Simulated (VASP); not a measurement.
# Sr (I4_1/amd) in VASP: single point with PBE

Aim: the single point of Sr with PBE.

Everything below comes from runs of VASP 6.6.1. Logs are shortened: lines on timing, memory, paths and dates and some standing lists are left out, and cuts for length are marked.

## (1) The cell of the first run

Symmetry: I4_1/amd, No. 141, tetragonal system. Conventional cell: a = 7.471 Å, b = 7.471 Å, c = 4.015 Å, α = 90.00°, β = 90.00°, γ = 90.00°. Within 5.1 Å of Sr (site symmetry -4m2) lie 10 Sr at 3.87 to 4.80 Å.

## (2) Single point, PBE (56.02 Å³/atom)

File POSCAR:

```
Sr
1.0
   -3.7353390340      3.7353390340      2.0075404371
    3.7353390340     -3.7353390340      2.0075404371
    3.7353390340      3.7353390340     -2.0075404371
Sr
2
Direct
   -0.3750000000     -0.1250000000     -0.2500000000
    0.3750000000      0.1250000000      0.2500000000
```

File INCAR.step1:

```
SYSTEM = Sr
  ALGO = Normal
  EDIFF = 1E-6
  ENCUT = 520
  GGA = PE
  ISIF = 2
  ISMEAR = -1
  LASPH = .True.
  LCHARG = .True.
  LREAL = .False.
  LWAVE = .False.
  NBANDS = 17
  NELM = 80
  PREC = Accurate
  SIGMA = 0.1
```

File KPOINTS.step1:

```
k-points
0
Gamma
  12 12 12
  0 0 0
```

File INCAR.step2:

```
SYSTEM = Sr
  ALGO = Normal
  EDIFF = 1E-6
  ENCUT = 520
  GGA = PE
  ICHARG = 11
  ISIF = 2
  ISMEAR = -5
  LASPH = .True.
  LCHARG = .False.
  LORBIT = 10
  LREAL = .False.
  LWAVE = .False.
  NBANDS = 17
  NEDOS = 2001
  NELM = 80
  PREC = Accurate
  SIGMA = 0.1
```

File KPOINTS.step2:

```
k-points
0
Gamma
  18 18 18
  0 0 0
```

Potentials or basis: VASP PAW PBE potentials, release 64 (Sr_sv).

Started as:

```
$ cat potpaw_PBE.64/Sr_sv/POTCAR > POTCAR
$ cp INCAR.step1 INCAR
$ cp KPOINTS.step1 KPOINTS
$ mpirun -np 1 vasp_std > vasp.out
$ cp INCAR.step2 INCAR
$ cp KPOINTS.step2 KPOINTS
$ mpirun -np 1 vasp_std > vasp.out
```

OUTCAR:

```text
SYSTEM = Sr
   EDIFF = 1E-6
   ENCUT = 520
   GGA = PE
   ICHARG = 11
   ISIF = 2
   ISMEAR = -5
   LASPH = .True.
   LORBIT = 10
   LREAL = .False.
   NELM = 80
   PREC = Accurate

 ion  position               nearest neighbor table
   1  0.625  0.875  0.750-   2 3.87   2 3.87   2 3.87   2 3.87   2 4.80   2 4.80   2 4.80   2 4.80

   2  0.375  0.125  0.250-   1 3.87   1 3.87   1 3.87   1 3.87   1 4.80   1 4.80   1 4.80   1 4.80

  LATTYP: Found a body centered tetragonal cell.
 ALAT       =     7.4706780680
 C/A-ratio  =     0.5374453079

  Lattice vectors:

 A1 = (  -3.7353390340,   3.7353390340,   2.0075404371)
 A2 = (   3.7353390340,  -3.7353390340,   2.0075404371)
 A3 = (   3.7353390340,   3.7353390340,  -2.0075404371)

Analysis of symmetry for initial positions (statically):
=====================================================================
 Subroutine PRICEL returns:
 Original cell was already a primitive cell.

 Routine SETGRP: Setting up the symmetry group for a
 body centered tetragonal supercell.

 Subroutine GETGRP returns: Found 16 space group operations
 (whereof  4 operations were pure point group operations)
 out of a pool of 16 trial point group operations.

The static configuration has the point symmetry C_2h.
 The point group associated with its full space group is D_4h.

Analysis of symmetry for dynamics (positions and initial velocities):
=====================================================================
 Subroutine PRICEL returns:
 Original cell was already a primitive cell.

 Routine SETGRP: Setting up the symmetry group for a
 body centered tetragonal supercell.

 Subroutine GETGRP returns: Found 16 space group operations
 (whereof  4 operations were pure point group operations)
 out of a pool of 16 trial point group operations.

The dynamic configuration has the point symmetry C_2h.
 The point group associated with its full space group is D_4h.

 Subroutine INISYM returns: Found 16 space group operations
 (whereof  4 operations are pure point group operations),
 and found     1 'primitive' translations

----------------------------------------------------------------------------------------

                                     Primitive cell

  volume of cell :     112.0429

  direct lattice vectors                    reciprocal lattice vectors
    -3.735339034  3.735339034  2.007540437     0.000000000  0.133856658  0.249060986
     3.735339034 -3.735339034  2.007540437     0.133856658  0.000000000  0.249060986
[... 93 lines left out ...]
   ISIF   =      2    stress and relaxation
   ISYM   =      2    0-nonsym 1-usesym 2-fastsym
   POTIM  = 0.5000    time-step for ionic-motion
   TEBEG  =    0.0;   TEEND  =   0.0 temperature during run
   PSTRESS=    0.0 pullay stress
   NELECT =      20.0000    total number of electrons
   NUPDOWN=      -1.0000    fix difference up-down
   EMIN   =  10.00;   EMAX   =-10.00  energy-range for DOS
   EFERMI =   0.00;   METHOD = LEGACY
   ISMEAR =    -5;   SIGMA  =   0.10  broadening in eV -4-tet -1-fermi 0-gaus
   EFERMI_NEDOS =   21; number of points for ismear=-14 and -15
   IALGO  =     38    algorithm
   IMIX   =      4    mixing-type and parameters
     AMIX     =   0.40;   BMIX     =  1.00
     AMIX_MAG =   1.60;   BMIX_MAG =  1.00
  volume/ion in A,a.u.               =      56.02       378.05
  Fermi-wavevector in a.u.,A,eV,Ry     =   0.921772  1.741896 11.560368  0.849663
  Thomas-Fermi vector in A             =   2.047225
   LORBIT       =     10    0 simple, 1 ext, 2 COOP (PROOUT), +10 PAW based schemes
   GGA     = PE    functional components
   LHFCALC =     F    Hartree Fock is set to
   AEXX    =    0.0000 exact exchange contribution
   IVDW    =     0    specifies the selected vdW correction
   LEPSILON=     F    determine dielectric tensor
   LRPA    =     F    only Hartree local field effects (RPA)
 non-spin polarized calculation
 Fermi weights with tetrahedron method with Bloechl corrections
  energy-cutoff  :      520.00
  volume of cell :      112.04
 maximum number of plane-waves:      3043

 number of electron      20.0000000 magnetization

 Free energy of the ion-electron system (eV)
  ---------------------------------------------------
  ext. energy  EPLUGINS =         0.00000000
  ---------------------------------------------------
  free energy    TOTEN  =        -2.75355840 eV

  energy without entropy =       -2.75355840  energy(sigma->0) =       -2.75355840

 E-fermi :   1.3954     XC(G=0):  -7.2852

 val. band max:        1.3996456307   @ k =  -0.1111  -0.3889   0.1111
 cond. band min:       1.3602604665   @ k =  -0.3889  -0.3889   0.3333
 fundamental gap:     -0.0393851642
 Fermi energy:         1.3954093623

 k-point     1 :       0.0000    0.0000    0.0000
  band No.  band energies     occupation
      1     -35.3220      2.00000
      2     -35.2871      2.00000
      3     -17.4055      2.00000
      4     -17.4055      2.00000
      5     -17.1954      2.00000
      6     -17.1921      2.00000
[... 457 lines left out ...]
      4     -17.3749      2.00000
      5     -17.2514      2.00000
      6     -17.2376      2.00000
[... 9 lines left out ...]
     16       4.1750      0.00000
     17       4.3278      0.00000

 [... further k-points ...]

------------------------ aborting loop because EDIFF is reached ----------------------------------------

  FORCE on cell =-STRESS in cart. coord.  units (eV):
  Direction    XX          YY          ZZ          XY          YZ          ZX
  --------------------------------------------------------------------------------------
  -------------------------------------------------------------------------------------
  Total       -0.1899130     -0.1899130     -0.0179582     -0.0000000      0.0000000      0.0000000
  in kB       -2.7156947     -2.7156947     -0.2567959     -0.0000000      0.0000000      0.0000000
  external PRESSURE =      -1.8960617 kB  Pullay stress =       0.0000000 kB

 VOLUME and BASIS-vectors are now :
 -----------------------------------------------------------------------------
  energy-cutoff  :      520.00
  volume of cell :      112.04
      direct lattice vectors                 reciprocal lattice vectors
    -3.735339034  3.735339034  2.007540437     0.000000000  0.133856658  0.249060986
     3.735339034 -3.735339034  2.007540437     0.133856658  0.000000000  0.249060986
     3.735339034  3.735339034 -2.007540437     0.133856658  0.133856658  0.000000000

 POSITION                                       TOTAL-FORCE (eV/Angst)
 -----------------------------------------------------------------------------------
      3.73534      1.86767      1.50566        -0.000000      0.000000     -0.000000
     -0.00000      1.86767      0.50189         0.000000     -0.000000      0.000000
 -----------------------------------------------------------------------------------
    total drift:                               -0.000000     -0.000000      0.000000

  FREE ENERGIE OF THE ION-ELECTRON SYSTEM (eV)
  ---------------------------------------------------
  free  energy   TOTEN  =        -2.7535583979 eV

  energy  without entropy=       -2.7535583979  energy(sigma->0) =       -2.75355840

 total charge

# of ion       s       p       d       tot
------------------------------------------
    1        2.060   5.715   0.145   7.920
    2        2.060   5.715   0.145   7.920
--------------------------------------------------
tot          4.120  11.431   0.290  15.841
```

It took 10 min on 1 thread of Intel Xeon Platinum 8488C (Sapphire Rapids), shared host; peak memory 0.83 GiB.

What came out:

```yaml
Valence_electrons_inside_the_program's_atomic_spheres: Sr 7.92
```
